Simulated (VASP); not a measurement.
# C in VASP: single point with PBEsol+D3(BJ)

Aim: the single point of C with PBEsol+D3(BJ).

Everything below comes from runs of VASP 6.6.1. Logs are shortened: lines on timing, memory, paths and dates and some standing lists are left out, and cuts for length are marked.

## (1) The cell of the first run

The cell holds a slab with vacuum, 2 atoms: a = 2.458 Å, b = 2.458 Å, c = 20.953 Å, α = 90.00°, β = 90.00°, γ = 120.00°.

## (2) Single point, PBEsol+D3(BJ)

Contents of INCAR:

```
SYSTEM = C
PREC = Accurate ; ENCUT = 520
EDIFF = 1E-6 ; ISMEAR = 0
SIGMA = 0.04 ; LREAL = .FALSE.
LASPH = .TRUE. ; NELM = 120
ALGO = Normal ; ISIF = 2
LWAVE = .FALSE. ; LCHARG = .FALSE.
LDIPOL = .TRUE. ; IDIPOL = 3
DIPOL = 0.5 0.5 0.673 ; GGA = PS
IVDW = 12 ; NBANDS = 11
GGA_COMPAT = .FALSE. ; NELMDL = -8
```

Contents of KPOINTS:

```
regular mesh
0
G
  15 15 1
  0 0 0
```

Contents of POSCAR:

```
C
1.0
    2.4583702521      0.0000000000      0.0000000000
   -1.2291851261      2.1290110902      0.0000000000
    0.0000000000      0.0000000000     20.9526120471
C
2
Direct
    0.3333333333      0.6666666667      0.6731354427
    1.0000000000      0.0000000000      0.6731985274
```

Potentials or basis: VASP PAW PBE potentials, release 64 (C).

Launch:

```console
cat potpaw_PBE.64/C/POTCAR > POTCAR
mpirun -np 1 vasp_std > vasp.out
```

OUTCAR:

```text
SYSTEM = C
   PREC = Accurate
   ENCUT = 520
   EDIFF = 1E-6
   ISMEAR = 0
   LREAL = .FALSE.
   LASPH = .TRUE.
   NELM = 120
   ISIF = 2
   GGA = PS
   IVDW = 12
   NELMDL = -8
 IVDW          = 12

 ion  position               nearest neighbor table
   1  0.333  0.667  0.673-   2 1.42   2 1.42   2 1.42
   2  0.000  0.000  0.673-   1 1.42   1 1.42   1 1.42

  LATTYP: Found a hexagonal cell.
 ALAT       =     2.4583702521
 C/A-ratio  =     8.5229684297

  Lattice vectors:

 A1 = (   2.4583702521,   0.0000000000,   0.0000000000)
 A2 = (  -1.2291851261,   2.1290110902,   0.0000000000)
 A3 = (   0.0000000000,   0.0000000000,  20.9526120471)

Analysis of symmetry for initial positions (statically):
=====================================================================
 Subroutine PRICEL returns:
 Original cell was already a primitive cell.

 Routine SETGRP: Setting up the symmetry group for a
 hexagonal supercell.

 Subroutine GETGRP returns: Found 12 space group operations
 (whereof  6 operations were pure point group operations)
 out of a pool of 24 trial point group operations.

The static configuration has the point symmetry C_3v.
 The point group associated with its full space group is D_3d.

Analysis of symmetry for dynamics (positions and initial velocities):
=====================================================================
 Subroutine PRICEL returns:
 Original cell was already a primitive cell.

 Routine SETGRP: Setting up the symmetry group for a
 hexagonal supercell.

 Subroutine GETGRP returns: Found 12 space group operations
 (whereof  6 operations were pure point group operations)
 out of a pool of 24 trial point group operations.

The dynamic configuration has the point symmetry C_3v.
 The point group associated with its full space group is D_3d.

 Subroutine INISYM returns: Found 12 space group operations
 (whereof  6 operations are pure point group operations),
 and found     1 'primitive' translations

----------------------------------------------------------------------------------------

                                     Primitive cell

  volume of cell :     109.6638

  direct lattice vectors                    reciprocal lattice vectors
     2.458370252  0.000000000  0.000000000     0.406773552  0.234850820  0.000000000
    -1.229185126  2.129011090  0.000000000     0.000000000  0.469701640  0.000000000
     0.000000000  0.000000000 20.952612047     0.000000000  0.000000000  0.047726746

  length of vectors
     2.458370252  2.458370252 20.952612047     0.469701640  0.469701640  0.047726746

  position of ions in fractional coordinates (direct lattice)
     0.333333333  0.666666667  0.673135443
     0.000000000  0.000000000  0.673198527

  ion indices of the primitive-cell ions
   primitive index   ion index
                 1           1
                 2           2

----------------------------------------------------------------------------------------

 KPOINTS: regular mesh

Automatic generation of k-mesh.
 Grid dimensions read from file:
 generate k-points for:   15   15    1

 Generating k-lattice:

  Cartesian coordinates                     Fractional coordinates (reciprocal lattice)
     0.027118237  0.015656721  0.000000000     0.066666667  0.000000000  0.000000000
     0.000000000  0.031313443  0.000000000     0.000000000  0.066666667  0.000000000
     0.000000000  0.000000000  0.047726746     0.000000000  0.000000000  1.000000000

  Length of vectors
     0.031313443  0.031313443  0.047726746

  Shift w.r.t. Gamma in fractional coordinates (k-lattice)
     0.000000000  0.000000000  0.000000000

 Subroutine IBZKPT returns following result:
 ===========================================

 Found     27 irreducible k-points:

 Following reciprocal coordinates:
            Coordinates               Weight
  0.000000  0.000000  0.000000      1.000000
  0.066667  0.000000  0.000000      6.000000
  0.133333  0.000000  0.000000      6.000000
  0.200000  0.000000  0.000000      6.000000
  0.266667  0.000000  0.000000      6.000000
  0.333333  0.000000  0.000000      6.000000
[... 16 lines left out ...]
  0.333333  0.200000  0.000000     12.000000
  0.400000  0.200000  0.000000      6.000000
 [... further k-points ...]
   k-points           NKPTS =     27   k-points in BZ     NKDIM =     27   number of bands    NBANDS=     11
   number of dos      NEDOS =    301   number of ions     NIONS =      2
   total plane-waves  NPLWV =  51840
   dimension x,y,z NGX =    18 NGY =   18 NGZ =  160
   dimension x,y,z NGXF=    36 NGYF=   36 NGZF=  320
   ions per type =               2
   NGX,Y,Z   is equivalent  to a cutoff of  12.17, 12.17, 12.70 a.u.
   NGXF,Y,Z  is equivalent  to a cutoff of  24.34, 24.34, 25.39 a.u.
 SYSTEM =  C
   PREC   = accura    normal or accurate (medium, high low for compatibility)
   ISTART =      0    job   : 0-new  1-cont  2-samecut
   ICHARG =      2    charge: 1-file 2-atom 10-const
   ISPIN  =      1    spin polarized calculation?
   LNONCOLLINEAR =      F non collinear calculations
   LSORBIT =      F    spin-orbit coupling
   LASPH  =      T    aspherical Exc in radial PAW
   ENCUT  =  520.0 eV  38.22 Ry    6.18 a.u.   4.57  4.57 38.96*2*pi/ulx,y,z
   NELM   =    120;   NELMIN=  2; NELMDL= -8     # of ELM steps
   EDIFF  = 0.1E-05   stopping-criterion for ELM
   LREAL  =      F    real-space projection
   EDIFFG = 0.1E-04   stopping-criterion for IOM
   NSW    =      0    number of steps for IOM
   IBRION =     -1    ionic relax: 0-MD 1-quasi-New 2-CG
   NFREE  =      0    steps in history (QN), initial steepest desc. (CG)
   ISIF   =      2    stress and relaxation
   ISYM   =      2    0-nonsym 1-usesym 2-fastsym
   POTIM  = 0.5000    time-step for ionic-motion
   TEBEG  =    0.0;   TEEND  =   0.0 temperature during run
   PSTRESS=    0.0 pullay stress
   NELECT =       8.0000    total number of electrons
   NUPDOWN=      -1.0000    fix difference up-down
   EMIN   =  10.00;   EMAX   =-10.00  energy-range for DOS
   EFERMI =   0.00;   METHOD = LEGACY
   ISMEAR =     0;   SIGMA  =   0.04  broadening in eV -4-tet -1-fermi 0-gaus
   EFERMI_NEDOS =   21; number of points for ismear=-14 and -15
   IALGO  =     38    algorithm
   IMIX   =      4    mixing-type and parameters
     AMIX     =   0.40;   BMIX     =  1.00
     AMIX_MAG =   1.60;   BMIX_MAG =  1.00
  volume/ion in A,a.u.               =      54.83       370.02
  Fermi-wavevector in a.u.,A,eV,Ry     =   0.684043  1.292655  6.366376  0.467915
  Thomas-Fermi vector in A             =   1.763582
   LORBIT       =      0    0 simple, 1 ext, 2 COOP (PROOUT), +10 PAW based schemes
   GGA     = PS    functional components
   LHFCALC =     F    Hartree Fock is set to
   AEXX    =    0.0000 exact exchange contribution
   IVDW    =    12    specifies the selected vdW correction
   LEPSILON=     F    determine dielectric tensor
   LRPA    =     F    only Hartree local field effects (RPA)
 non-spin polarized calculation
 Gauss-broadening in eV      SIGMA  =   0.04
  energy-cutoff  :      520.00
  volume of cell :      109.66
 maximum number of plane-waves:      2990
   NGX =  9   NGY =  9   NGZ = 77

 dipolmoment           0.000000      0.000000      0.000005 electrons x Angstroem

 number of electron       7.9999998 magnetization

 dipolmoment           0.000000      0.000000     -0.000004 electrons x Angstroem

 Free energy of the ion-electron system (eV)
  ---------------------------------------------------
  ext. energy  EPLUGINS =         0.00000000
  ---------------------------------------------------
  free energy    TOTEN  =       -19.28057636 eV

  energy without entropy =      -19.28017516  energy(sigma->0) =      -19.28037576

 E-fermi :  -2.8612     XC(G=0):  -2.0899

 val. band max:       -2.8612024459   @ k =   0.3333   0.3333   0.0000
 cond. band min:      -2.8612021639   @ k =   0.3333   0.3333   0.0000
 fundamental gap:      0.0000002820
 Fermi energy:        -2.8612023048

 k-point     1 :       0.0000    0.0000    0.0000
  band No.  band energies     occupation
      1     -22.4199      2.00000
      2     -10.5727      2.00000
      3      -5.8639      2.00000
      4      -5.8639      2.00000
      5       0.5183      0.00000
      6       1.3210      0.00000
      7       1.4883      0.00000
      8       2.4078      0.00000
      9       2.7929      0.00000
     10       4.8536      0.00000
     11       5.4821      0.00000

 k-point     2 :       0.0667    0.0000    0.0000
  band No.  band energies     occupation
      1     -22.3143      2.00000
      2     -10.4459      2.00000
      3      -6.2895      2.00000
      4      -6.0901      2.00000
      5       0.6614      0.00000
      6       1.4665      0.00000
      7       1.6354      0.00000
      8       2.5537      0.00000
      9       2.9383      0.00000
     10       4.4567      0.00000
     11       4.9930      0.00000

 k-point     3 :       0.1333    0.0000    0.0000
  band No.  band energies     occupation
      1     -21.9980      2.00000
      2     -10.0678      2.00000
      3      -7.4214      2.00000
      4      -6.6624      2.00000
      5       1.0907      0.00000
      6       1.9024      0.00000
      7       2.0769      0.00000
      8       2.9910      0.00000
      9       3.3745      0.00000
     10       4.8893      0.00000
     11       5.3772      0.00000

 k-point     4 :       0.2000    0.0000    0.0000
  band No.  band energies     occupation
      1     -21.4733      2.00000
      2      -9.4452      2.00000
      3      -8.9754      2.00000
      4      -7.3766      2.00000
      5       1.8056      0.00000
      6       2.6263      0.00000
      7       2.8126      0.00000
      8       3.7175      0.00000
      9       4.1001      0.00000
     10       5.3946      0.00000
     11       5.5773      0.00000

 k-point     5 :       0.2667    0.0000    0.0000
  band No.  band energies     occupation
      1     -20.7443      2.00000
      2     -10.7159      2.00000
      3      -8.5931      2.00000
      4      -8.0704      2.00000
      5       2.8036      0.00000
      6       3.5842      0.00000
      7       3.8422      0.00000
      8       4.0314      0.00000
      9       4.7587      0.00000
     10       5.0440      0.00000
     11       5.2392      0.00000
[... 211 lines left out ...]
 k-point    21 :       0.2000    0.2000    0.0000
  band No.  band energies     occupation
      1     -19.6163      2.00000
      2     -11.7707      2.00000
      3     -10.3642      2.00000
      4      -7.2940      2.00000
      5       2.0850      0.00000
      6       4.3721      0.00000
      7       5.2009      0.00000
      8       5.4613      0.00000
      9       6.3124      0.00000
     10       6.7190      0.00000
     11       7.9632      0.00000

 k-point    22 :       0.2667    0.2000    0.0000
  band No.  band energies     occupation
      1     -18.6132      2.00000
      2     -13.0629      2.00000
      3     -11.1882      2.00000
      4      -6.1880      2.00000
      5       0.5928      0.00000
      6       5.7806      0.00000
      7       6.5670      0.00000
      8       6.9319      0.00000
      9       7.7053      0.00000
     10       8.1122      0.00000
     11       8.2921      0.00000

 k-point    23 :       0.3333    0.2000    0.0000
  band No.  band energies     occupation
      1     -17.4564      2.00000
      2     -14.5073      2.00000
      3     -11.6117      2.00000
      4      -5.0363      2.00000
      5      -0.8142      0.00000
      6       7.4316      0.00000
      7       7.9354      0.00000
      8       8.1102      0.00000
      9       8.6972      0.00000
     10       9.1806      0.00000
     11       9.9006      0.00000

 k-point    24 :       0.4000    0.2000    0.0000
  band No.  band energies     occupation
      1     -16.4955      2.00000
      2     -15.5803      2.00000
      3     -11.7433      2.00000
      4      -4.3763      2.00000
      5      -1.5642      0.00000
      6       8.0329      0.00000
      7       8.4480      0.00000
      8       9.1836      0.00000
      9       9.3948      0.00000
     10      10.4670      0.00000
     11      10.7447      0.00000

 [... further k-points ...]

------------------------ aborting loop because EDIFF is reached ----------------------------------------

 vacuum level on the upper side and lower side of the slab       (xc-potential included)        -0.248        -0.258

 Edisp (eV)   -0.09826

 E8    (eV) :    -0.0506

  FORCE on cell =-STRESS in cart. coord.  units (eV):
  Direction    XX          YY          ZZ          XY          YZ          ZX
  --------------------------------------------------------------------------------------
  -------------------------------------------------------------------------------------
  Total       0.12509     0.12509    -0.01047    -0.00000     0.00000     0.00000
  in kB       1.82755     1.82755    -0.15296    -0.00000     0.00000     0.00000
  external pressure =        1.17 kB  Pullay stress =        0.00 kB

 VOLUME and BASIS-vectors are now :
 -----------------------------------------------------------------------------
  energy-cutoff  :      520.00
  volume of cell :      109.66
      direct lattice vectors                 reciprocal lattice vectors
     2.458370252  0.000000000  0.000000000     0.406773552  0.234850820  0.000000000
    -1.229185126  2.129011090  0.000000000     0.000000000  0.469701640  0.000000000
     0.000000000  0.000000000 20.952612047     0.000000000  0.000000000  0.047726746

 POSITION                                       TOTAL-FORCE (eV/Angst)
 -----------------------------------------------------------------------------------
     -0.00000      1.41934     14.10395        -0.000000      0.000000      0.022349
      0.00000      0.00000     14.10527         0.000000      0.000000     -0.022349
 -----------------------------------------------------------------------------------
    total drift:                                0.000000     -0.000000     -0.000042

  FREE ENERGIE OF THE ION-ELECTRON SYSTEM (eV)
  ---------------------------------------------------
  free  energy   TOTEN  =       -19.3788347625 eV

  energy  without entropy=      -19.3784335610  energy(sigma->0) =      -19.37863416

 vacuum level on the upper side and lower side of the slab         1.219         1.219
```

It took 38 s on 1 thread of Intel Xeon 8481C, shared host; peak memory 0.22 GiB.

What came out:

- Free energy: -19.3788 eV
- Largest force: 0.022 eV/Å
- Band gap on the k mesh: zero (filled and empty bands touch)
- Dispersion energy per atom: -0.049 eV

Forces on the atoms (eV/Å):
```
C    0.000  0.000  0.022
C    0.000  0.000 -0.022
```

Caveat: the PAW data sets were made with another functional, which shifts forces and pressure a little.
